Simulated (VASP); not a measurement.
# TaN (Fm-3m) in VASP: relaxation of cell and atoms with LDA

Aim: the relaxation of cell and atoms of TaN with LDA.

Program: VASP 6.6.1. These are calculated values, not measurements. Logs are shortened: lines on timing, memory, paths and dates and some standing lists are left out, and cuts for length are marked.

### 1 The cell of the first run

The structure is cubic, space group Fm-3m (No. 225). The conventional cell has a = 4.350 Å, b = 4.350 Å, c = 4.350 Å, α = 90.00°, β = 90.00°, γ = 90.00°. Within 2.9 Å of Ta (site symmetry m-3m) lie 6 N at 2.17 Å. N (site symmetry m-3m) has 6 Ta at 2.17 Å within 2.9 Å.

### 2 Relaxation of cell and atoms, LDA

The input, INCAR:

```
SYSTEM = TaN
ALGO = Normal ; EDIFF = 1E-7
EDIFFG = -0.002 ; ENCUT = 600
GGA_COMPAT = .FALSE. ; IBRION = 2
ISIF = 3 ; ISMEAR = 0
LASPH = .TRUE. ; LCHARG = .FALSE.
LREAL = .FALSE. ; LWAVE = .FALSE.
NELM = 120 ; NELMIN = 4
NSW = 100 ; PREC = Accurate
SIGMA = 0.1
```

The input, KPOINTS:

```
k-points
0
G
  16 16 16
  0 0 0
```

The input, POSCAR:

```
TaN
1.0
    0.0000000000      2.1747615136      2.1747615136
    2.1747615136      0.0000000000      2.1747615136
    2.1747615136      2.1747615136      0.0000000000
Ta N
1 1
Direct
    0.0000000000      0.0000000000      0.0000000000
    0.5000000000      0.5000000000      0.5000000000
```

Potentials or basis: VASP PAW LDA potentials, release 64 (Ta_pv, N).

Launch:

```sh
$ cat potpaw_LDA.64/Ta_pv/POTCAR potpaw_LDA.64/N/POTCAR > POTCAR
$ mpirun -np 1 vasp_std > vasp.out
```

OUTCAR:

```text
SYSTEM = TaN
   EDIFF = 1E-7
   EDIFFG = -0.002
   ENCUT = 600
   IBRION = 2
   ISIF = 3
   ISMEAR = 0
   LASPH = .TRUE.
   LREAL = .FALSE.
   NELM = 120
   NELMIN = 4
   NSW = 100
   PREC = Accurate

 ion  position               nearest neighbor table
   1  0.000  0.000  0.000-   2 2.17   2 2.17   2 2.17   2 2.17   2 2.17   2 2.17
   2  0.500  0.500  0.500-   1 2.17   1 2.17   1 2.17   1 2.17   1 2.17   1 2.17

  LATTYP: Found a face centered cubic cell.
 ALAT       =     4.3495230272

  Lattice vectors:

 A1 = (   0.0000000000,   2.1747615136,   2.1747615136)
 A2 = (   2.1747615136,   0.0000000000,   2.1747615136)
 A3 = (   2.1747615136,   2.1747615136,   0.0000000000)

Analysis of symmetry for initial positions (statically):
=====================================================================
 Subroutine PRICEL returns:
 Original cell was already a primitive cell.

 Routine SETGRP: Setting up the symmetry group for a
 face centered cubic supercell.

 Subroutine GETGRP returns: Found 48 space group operations
 (whereof 48 operations were pure point group operations)
 out of a pool of 48 trial point group operations.

The static configuration has the point symmetry O_h .

Analysis of symmetry for dynamics (positions and initial velocities):
=====================================================================
 Subroutine PRICEL returns:
 Original cell was already a primitive cell.

 Routine SETGRP: Setting up the symmetry group for a
 face centered cubic supercell.

 Subroutine GETGRP returns: Found 48 space group operations
 (whereof 48 operations were pure point group operations)
 out of a pool of 48 trial point group operations.

The dynamic configuration has the point symmetry O_h .

 Subroutine INISYM returns: Found 48 space group operations
 (whereof 48 operations are pure point group operations),
 and found     1 'primitive' translations

----------------------------------------------------------------------------------------

                                     Primitive cell

  volume of cell :      20.5715

  direct lattice vectors                    reciprocal lattice vectors
     0.000000000  2.174761514  2.174761514    -0.229910267  0.229910267  0.229910267
     2.174761514  0.000000000  2.174761514     0.229910267 -0.229910267  0.229910267
     2.174761514  2.174761514  0.000000000     0.229910267  0.229910267 -0.229910267

  length of vectors
     3.075577227  3.075577227  3.075577227     0.398216263  0.398216263  0.398216263

  position of ions in fractional coordinates (direct lattice)
     0.000000000  0.000000000  0.000000000
     0.500000000  0.500000000  0.500000000

  ion indices of the primitive-cell ions
   primitive index   ion index
                 1           1
                 2           2

----------------------------------------------------------------------------------------

 KPOINTS: k-points

Automatic generation of k-mesh.
 Grid dimensions read from file:
 generate k-points for:   16   16   16

 Generating k-lattice:

  Cartesian coordinates                     Fractional coordinates (reciprocal lattice)
    -0.014369392  0.014369392  0.014369392     0.062500000  0.000000000  0.000000000
     0.014369392 -0.014369392  0.014369392     0.000000000  0.062500000  0.000000000
     0.014369392  0.014369392 -0.014369392     0.000000000  0.000000000  0.062500000

  Length of vectors
     0.024888516  0.024888516  0.024888516

  Shift w.r.t. Gamma in fractional coordinates (k-lattice)
     0.000000000  0.000000000  0.000000000

 Subroutine IBZKPT returns following result:
 ===========================================

 Found    145 irreducible k-points:

 Following reciprocal coordinates:
            Coordinates               Weight
  0.000000  0.000000  0.000000      1.000000
  0.062500  0.000000  0.000000      8.000000
  0.125000  0.000000  0.000000      8.000000
  0.187500  0.000000  0.000000      8.000000
  0.250000  0.000000  0.000000      8.000000
  0.312500  0.000000  0.000000      8.000000
[... 16 lines left out ...]
 -0.125000  0.062500  0.000000     24.000000
 -0.062500  0.062500  0.000000     12.000000
 [... further k-points ...]
   k-points           NKPTS =    145   k-points in BZ     NKDIM =    145   number of bands    NBANDS=     12
   number of dos      NEDOS =    301   number of ions     NIONS =      2
   total plane-waves  NPLWV =  21952
   dimension x,y,z NGX =    28 NGY =   28 NGZ =   28
   dimension x,y,z NGXF=    56 NGYF=   56 NGZF=   56
   ions per type =               1   1
   NGX,Y,Z   is equivalent  to a cutoff of  15.14, 15.14, 15.14 a.u.
   NGXF,Y,Z  is equivalent  to a cutoff of  30.27, 30.27, 30.27 a.u.
 SYSTEM =  TaN
   PREC   = accura    normal or accurate (medium, high low for compatibility)
   ISTART =      0    job   : 0-new  1-cont  2-samecut
   ICHARG =      2    charge: 1-file 2-atom 10-const
   ISPIN  =      1    spin polarized calculation?
   LNONCOLLINEAR =      F non collinear calculations
   LSORBIT =      F    spin-orbit coupling
   LASPH  =      T    aspherical Exc in radial PAW
   ENCUT  =  600.0 eV  44.10 Ry    6.64 a.u.   6.14  6.14  6.14*2*pi/ulx,y,z
   NELM   =    120;   NELMIN=  4; NELMDL= -5     # of ELM steps
   EDIFF  = 0.1E-06   stopping-criterion for ELM
   LREAL  =      F    real-space projection
   EDIFFG = -.2E-02   stopping-criterion for IOM
   NSW    =    100    number of steps for IOM
   IBRION =      2    ionic relax: 0-MD 1-quasi-New 2-CG
   NFREE  =      1    steps in history (QN), initial steepest desc. (CG)
   ISIF   =      3    stress and relaxation
   ISYM   =      2    0-nonsym 1-usesym 2-fastsym
   POTIM  = 0.5000    time-step for ionic-motion
   TEBEG  =    0.0;   TEEND  =   0.0 temperature during run
   PSTRESS=    0.0 pullay stress
   NELECT =      16.0000    total number of electrons
   NUPDOWN=      -1.0000    fix difference up-down
   EMIN   =  10.00;   EMAX   =-10.00  energy-range for DOS
   EFERMI =   0.00;   METHOD = LEGACY
   ISMEAR =     0;   SIGMA  =   0.10  broadening in eV -4-tet -1-fermi 0-gaus
   EFERMI_NEDOS =   21; number of points for ismear=-14 and -15
   IALGO  =     38    algorithm
   IMIX   =      4    mixing-type and parameters
     AMIX     =   0.40;   BMIX     =  1.00
     AMIX_MAG =   1.60;   BMIX_MAG =  1.00
  volume/ion in A,a.u.               =      10.29        69.41
  Fermi-wavevector in a.u.,A,eV,Ry     =   1.505543  2.845064 30.839781  2.266660
  Thomas-Fermi vector in A             =   2.616378
   LORBIT       =      0    0 simple, 1 ext, 2 COOP (PROOUT), +10 PAW based schemes
   GGA     = CA    functional components
   LHFCALC =     F    Hartree Fock is set to
   AEXX    =    0.0000 exact exchange contribution
   IVDW    =     0    specifies the selected vdW correction
   LEPSILON=     F    determine dielectric tensor
   LRPA    =     F    only Hartree local field effects (RPA)
 conjugate gradient relaxation of ions
 non-spin polarized calculation
 Gauss-broadening in eV      SIGMA  =   0.10
  energy-cutoff  :      600.00
  volume of cell :       20.57
 maximum number of plane-waves:       701
 NGX is ok and might be reduce to    28

--------------------------------------- Ionic step        1  -------------------------------------------

 number of electron      16.0000001 magnetization

 Free energy of the ion-electron system (eV)
  ---------------------------------------------------
  ext. energy  EPLUGINS =         0.00000000
  ---------------------------------------------------
  free energy    TOTEN  =       -24.14838547 eV

  energy without entropy =      -24.14287065  energy(sigma->0) =      -24.14562806

------------------------ aborting loop because EDIFF is reached ----------------------------------------

  FORCE on cell =-STRESS in cart. coord.  units (eV):
  Direction    XX          YY          ZZ          XY          YZ          ZX
  --------------------------------------------------------------------------------------
  -------------------------------------------------------------------------------------
  Total        0.2222343      0.2222343      0.2222343     -0.0000000      0.0000000     -0.0000000
  in kB       17.3083938     17.3083938     17.3083938     -0.0000000      0.0000000     -0.0000000
  external PRESSURE =      17.3083938 kB  Pullay stress =       0.0000000 kB
[... 57 lines left out ...]
  energy  without entropy=      -24.1401471751  energy(sigma->0) =      -24.14294989

--------------------------------------- Ionic step        3  -------------------------------------------

 number of electron      16.0000001 magnetization

 Free energy of the ion-electron system (eV)
  ---------------------------------------------------
  ext. energy  EPLUGINS =         0.00000000
  ---------------------------------------------------
  free energy    TOTEN  =       -24.14889493 eV

  energy without entropy =      -24.14335409  energy(sigma->0) =      -24.14612451

 E-fermi :   9.7196     XC(G=0): -13.8166

 val. band max:        9.7079352498   @ k =  -0.3125   0.3750   0.1875
 cond. band min:       9.7263967314   @ k =  -0.3125   0.3125   0.1250
 fundamental gap:      0.0184614817
 Fermi energy:         9.7196234086

 k-point     1 :       0.0000    0.0000    0.0000
  band No.  band energies     occupation
      1     -25.7766      2.00000
      2     -25.7766      2.00000
      3     -25.7766      2.00000
      4      -9.1135      2.00000
      5       5.8789      2.00000
      6       5.8789      2.00000
      7       5.8789      2.00000
      8       7.5158      2.00000
      9       7.5158      2.00000
     10       7.5158      2.00000
     11       9.7323      0.85781
     12       9.7323      0.85780
[... 331 lines left out ...]
 k-point    24 :      -0.0625    0.0625    0.0000
  band No.  band energies     occupation
      1     -25.8725      2.00000
      2     -25.8018      2.00000
      3     -25.7788      2.00000
      4      -8.8452      2.00000
      5       4.6444      2.00000
      6       4.9340      2.00000
      7       5.2982      2.00000
      8       7.6963      2.00000
      9       7.9438      2.00000
     10       8.2554      2.00000
     11      10.2054      0.00000
     12      11.0836      0.00000

 [... further k-points ...]

------------------------ aborting loop because EDIFF is reached ----------------------------------------

  FORCE on cell =-STRESS in cart. coord.  units (eV):
  Direction    XX          YY          ZZ          XY          YZ          ZX
  --------------------------------------------------------------------------------------
  -------------------------------------------------------------------------------------
  Total       -0.0004770     -0.0004770     -0.0004770     -0.0000000      0.0000000      0.0000000
  in kB       -0.0369832     -0.0369832     -0.0369832     -0.0000000      0.0000000      0.0000000
  external PRESSURE =      -0.0369832 kB  Pullay stress =       0.0000000 kB
[... 17 lines left out ...]
  FREE ENERGIE OF THE ION-ELECTRON SYSTEM (eV)
  ---------------------------------------------------
  free  energy   TOTEN  =       -24.1488949296 eV

  energy  without entropy=      -24.1433540897  energy(sigma->0) =      -24.14612451

 reached required accuracy - stopping structural energy minimisation
```

Wall time 2 min (1 thread of Intel Xeon 8481C, shared host); peak memory 0.19 GiB.

What came out:

| Property | Result |
| --- | --- |
| Free energy | -24.1489 eV |
| Relaxed volume | 10.33 Å³/atom |
| Relaxed cell | a = 3.080 Å, b = 3.080 Å, c = 3.080 Å, α = 60.00°, β = 60.00°, γ = 60.00° |
| Space group after relaxing (to 0.1 Å) | Fm-3m (No. 225) |
| Energy gained by relaxing | 0.3 meV/atom |
| Ionic steps | 3 |
| Pressure after relaxing | 0.0 GPa |
| Band gap on the k mesh | zero (bands 8 and 9 overlap by 4.18 eV) |

Step by step:
| step | energy change (eV) | largest force (eV/Å) | pressure (GPa) | volume (Å³) |
| --- | --- | --- | --- | --- |
| 1 | 0.0000 | 0.0000 | 1.73 | 20.57 |
| 2 | 0.0026 | 0.0000 | -4.20 | 20.90 |
| 3 | -0.0005 | 0.0000 | 0.00 | 20.67 |

Final structure:
```xyz
2
Lattice="0.0000 2.1781 2.1781 2.1781 0.0000 2.1781 2.1781 2.1781 0.0000" Properties=species:S:1:pos:R:3 pbc="T T T"
Ta    0.0000    0.0000    0.0000
N     2.1781    2.1781    2.1781
```

Caveat: the highest band is partly filled, so the run has too few bands; spin-orbit coupling is left out, which moves the levels of the heavy elements.
